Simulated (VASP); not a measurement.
# Li2S (Fm-3m) in VASP: single point with PBE+D3(BJ)

Aim: the single point of Li2S with PBE+D3(BJ).

Program: VASP 6.6.1. These are calculated values, not measurements. Logs are shortened: lines on timing, memory, paths and dates and some standing lists are left out, and cuts for length are marked.

**1. The cell of the first run**

Symmetry: Fm-3m, No. 225, cubic system. Conventional cell: a = 5.569 Å, b = 5.569 Å, c = 5.569 Å, α = 90.00°, β = 90.00°, γ = 90.00°. Li (site symmetry -43m) has 4 S at 2.41 Å and 6 Li at 2.78 Å within 3.2 Å. S (site symmetry m-3m) has 8 Li at 2.41 Å within 3.2 Å.

**2. Single point, PBE+D3(BJ)**

The input, INCAR:

```
SYSTEM = Li2S
PREC = Accurate ; ENCUT = 750
EDIFF = 1E-6 ; ISMEAR = 0
SIGMA = 0.02 ; LREAL = .FALSE.
LASPH = .TRUE. ; NELM = 120
ALGO = Normal ; ISIF = 2
LWAVE = .FALSE. ; LCHARG = .TRUE.
GGA = PE ; IVDW = 12
LELF = .TRUE. ; LVHAR = .TRUE.
NBANDS = 13 ; GGA_COMPAT = .FALSE.
```

The input, KPOINTS:

```
Automatic mesh
0
G
  8 8 8
  0 0 0
```

The input, POSCAR:

```
Li2S
1.0
    0.0000000000      2.7846933097      2.7846933097
    2.7846933097      0.0000000000      2.7846933097
    2.7846933097      2.7846933097      0.0000000000
Li S
2 1
Direct
    0.7500000000      0.7500000000      0.7500000000
    0.2500000000      0.2500000000      0.2500000000
    0.0000000000      0.0000000000      0.0000000000
```

Potentials or basis: VASP PAW PBE potentials, release 64 (Li_sv, S).

Run with:

```console
$ cat potpaw_PBE.64/Li_sv/POTCAR potpaw_PBE.64/S/POTCAR > POTCAR
$ mpirun -np 1 vasp_std > vasp.out
```

OUTCAR:

```text
SYSTEM = Li2S
   PREC = Accurate
   ENCUT = 750
   EDIFF = 1E-6
   ISMEAR = 0
   LREAL = .FALSE.
   LASPH = .TRUE.
   NELM = 120
   ISIF = 2
   GGA = PE
   IVDW = 12
 IVDW          = 12

 ion  position               nearest neighbor table
   1  0.750  0.750  0.750-   3 2.41   3 2.41   3 2.41   3 2.41
   2  0.250  0.250  0.250-   3 2.41   3 2.41   3 2.41   3 2.41
   3  0.000  0.000  0.000-   1 2.41   1 2.41   1 2.41   1 2.41   2 2.41   2 2.41   2 2.41   2 2.41

  LATTYP: Found a face centered cubic cell.
 ALAT       =     5.5693866194

  Lattice vectors:

 A1 = (   0.0000000000,   2.7846933097,   2.7846933097)
 A2 = (   2.7846933097,   0.0000000000,   2.7846933097)
 A3 = (   2.7846933097,   2.7846933097,   0.0000000000)

Analysis of symmetry for initial positions (statically):
=====================================================================
 Subroutine PRICEL returns:
 Original cell was already a primitive cell.

 Routine SETGRP: Setting up the symmetry group for a
 face centered cubic supercell.

 Subroutine GETGRP returns: Found 48 space group operations
 (whereof 48 operations were pure point group operations)
 out of a pool of 48 trial point group operations.

The static configuration has the point symmetry O_h .

Analysis of symmetry for dynamics (positions and initial velocities):
=====================================================================
 Subroutine PRICEL returns:
 Original cell was already a primitive cell.

 Routine SETGRP: Setting up the symmetry group for a
 face centered cubic supercell.

 Subroutine GETGRP returns: Found 48 space group operations
 (whereof 48 operations were pure point group operations)
 out of a pool of 48 trial point group operations.

The dynamic configuration has the point symmetry O_h .

 Subroutine INISYM returns: Found 48 space group operations
 (whereof 48 operations are pure point group operations),
 and found     1 'primitive' translations

----------------------------------------------------------------------------------------

                                     Primitive cell

  volume of cell :      43.1879

  direct lattice vectors                    reciprocal lattice vectors
     0.000000000  2.784693310  2.784693310    -0.179552986  0.179552986  0.179552986
     2.784693310  0.000000000  2.784693310     0.179552986 -0.179552986  0.179552986
     2.784693310  2.784693310  0.000000000     0.179552986  0.179552986 -0.179552986

  length of vectors
     3.938151046  3.938151046  3.938151046     0.310994895  0.310994895  0.310994895

  position of ions in fractional coordinates (direct lattice)
     0.750000000  0.750000000  0.750000000
     0.250000000  0.250000000  0.250000000
     0.000000000  0.000000000  0.000000000

  ion indices of the primitive-cell ions
   primitive index   ion index
                 1           1
                 2           2
[... 91 lines left out ...]
   IMIX   =      4    mixing-type and parameters
     AMIX     =   0.40;   BMIX     =  1.00
     AMIX_MAG =   1.60;   BMIX_MAG =  1.00
  volume/ion in A,a.u.               =      14.40        97.15
  Fermi-wavevector in a.u.,A,eV,Ry     =   1.068270  2.018738 15.526992  1.141202
  Thomas-Fermi vector in A             =   2.203913
   LORBIT       =      0    0 simple, 1 ext, 2 COOP (PROOUT), +10 PAW based schemes
   GGA     = PE    functional components
   LHFCALC =     F    Hartree Fock is set to
   AEXX    =    0.0000 exact exchange contribution
   IVDW    =    12    specifies the selected vdW correction
   LEPSILON=     F    determine dielectric tensor
   LRPA    =     F    only Hartree local field effects (RPA)
 non-spin polarized calculation
 Gauss-broadening in eV      SIGMA  =   0.02
  energy-cutoff  :      750.00
  volume of cell :       43.19
 maximum number of plane-waves:      2044
   NGX = 17   NGY = 17   NGZ = 17

 number of electron      11.9999997 magnetization

 Free energy of the ion-electron system (eV)
  ---------------------------------------------------
  ext. energy  EPLUGINS =         0.00000000
  ---------------------------------------------------
  free energy    TOTEN  =       -11.96305599 eV

  energy without entropy =      -11.96305599  energy(sigma->0) =      -11.96305599

 E-fermi :   2.0771     XC(G=0):  -8.7695

 val. band max:        1.8998490243   @ k =   0.0000   0.0000   0.0000
 cond. band min:       5.2376793658   @ k =   0.5000   0.5000   0.0000
 fundamental gap:      3.3378303415
 Fermi energy:         2.0771489722

 k-point     1 :       0.0000    0.0000    0.0000
  band No.  band energies     occupation
      1     -42.1524      2.00000
      2     -42.0967      2.00000
      3      -9.3146      2.00000
      4       1.8998      2.00000
      5       1.8998      2.00000
      6       1.8998      2.00000
      7       6.5286      0.00000
      8       8.1555      0.00000
      9       8.1555      0.00000
     10       8.1555      0.00000
     11      13.2564      0.00000
     12      13.2564      0.00000
     13      14.6761      0.00000
[... 354 lines left out ...]
  band No.  band energies     occupation
      1     -42.1232      2.00000
      2     -42.1232      2.00000
      3      -8.7492      2.00000
      4      -0.8894      2.00000
      5       0.5531      2.00000
      6       0.9031      2.00000
      7       7.8379      0.00000
      8       8.7711      0.00000
      9      10.5113      0.00000
     10      11.1980      0.00000
     11      12.5526      0.00000
     12      13.9838      0.00000
     13      15.6822      0.00000

 [... further k-points ...]

------------------------ aborting loop because EDIFF is reached ----------------------------------------

 Edisp (eV)   -0.84780

 E8    (eV) :    -0.3343

  FORCE on cell =-STRESS in cart. coord.  units (eV):
  Direction    XX          YY          ZZ          XY          YZ          ZX
  --------------------------------------------------------------------------------------
  -------------------------------------------------------------------------------------
  Total      -0.03927    -0.03927    -0.03927     0.00000     0.00000     0.00000
  in kB      -1.45688    -1.45688    -1.45688     0.00000     0.00000     0.00000
  external pressure =       -1.46 kB  Pullay stress =        0.00 kB

 VOLUME and BASIS-vectors are now :
 -----------------------------------------------------------------------------
  energy-cutoff  :      750.00
  volume of cell :       43.19
      direct lattice vectors                 reciprocal lattice vectors
     0.000000000  2.784693310  2.784693310    -0.179552986  0.179552986  0.179552986
     2.784693310  0.000000000  2.784693310     0.179552986 -0.179552986  0.179552986
     2.784693310  2.784693310  0.000000000     0.179552986  0.179552986 -0.179552986

 POSITION                                       TOTAL-FORCE (eV/Angst)
 -----------------------------------------------------------------------------------
      4.17704      4.17704      4.17704        -0.000000     -0.000000     -0.000000
      1.39235      1.39235      1.39235         0.000000      0.000000      0.000000
      0.00000      0.00000      0.00000        -0.000000      0.000000     -0.000000
 -----------------------------------------------------------------------------------
    total drift:                                0.000000      0.000000      0.000000

  FREE ENERGIE OF THE ION-ELECTRON SYSTEM (eV)
  ---------------------------------------------------
  free  energy   TOTEN  =       -12.8108548418 eV

  energy  without entropy=      -12.8108548418  energy(sigma->0) =      -12.81085484
```

stdout:

```text
POSCAR found type information on POSCAR LiS
 POSCAR found :  2 types and       3 ions
 scaLAPACK will be used
 LDA part: xc-table for (Slater+PW92), standard interpolation
 POSCAR, INCAR and KPOINTS ok, starting setup
 FFT: planning ... GRIDC
 FFT: planning ... GRID_SOFT
 FFT: planning ... GRID
 WAVECAR not read
 entering main loop
```

Wall time 28 s (1 thread of Intel Xeon Platinum 8375C at 2.90GHz (Ice Lake), shared host); peak memory 0.21 GiB.

What came out:

```
Free energy                : -12.8109 eV
Pressure                   : -0.1 GPa
Band gap on the k mesh     : 3.34 eV (least direct gap 4.63 eV)
Dispersion energy per atom : -0.283 eV
```

Levels at points of the mesh, in eV from the valence-band top:
| k point | band 4 | band 5 | band 6 | band 7 | band 8 | band 9 |
| --- | --- | --- | --- | --- | --- | --- |
| (0.00, 0.00, 0.00) | 0.00 | 0.00 | 0.00 | 4.63 | 6.26 | 6.26 |
| (0.50, 0.00, 0.00) | -3.10 | -0.56 | -0.56 | 6.43 | 6.60 | 6.60 |
| (0.50, 0.50, 0.00) | -2.31 | -1.56 | -1.56 | 3.34 | 7.27 | 11.60 |
